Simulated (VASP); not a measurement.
Cs, 1 atom in the cell. The structure is tetragonal, space group I4/mmm (No. 139). Conventional cell: a = 5.261 Å, b = 5.261 Å, c = 7.838 Å, α = 90.00°, β = 90.00°, γ = 90.00°. 

- Program: VASP 6.6.1
- Task: single point
- Functional: PBEsol
- Potentials or basis: VASP PAW PBE potentials, release 64 (Cs_sv)
- Cutoff: 500 eV
- k mesh: 5 × 5 × 5
- Occupations: fermi-dirac, width 0.1 eV
- Spin: no spin polarisation
- Dipole correction: no
- Further INCAR settings: ALGO = Normal; EDIFF = 1e-06; NBANDS = 10

Potentials or basis: VASP PAW PBE potentials, release 64 (Cs_sv).

The run is started by

```console
$ cat potpaw_PBE.64/Cs_sv/POTCAR > POTCAR
$ mpirun -np 1 vasp_std > vasp.out
```

Hardware: 1 thread of Intel(R) Xeon(R) Processor (Emerald Rapids), on a shared host.

Task: How long does it take, and how much memory?

Result: Wall time 22 s on 1 thread of Intel(R) Xeon(R) Processor (Emerald Rapids) (shared host), peak memory 0.23 GiB. Counts: scf iterations 9, k points 18.
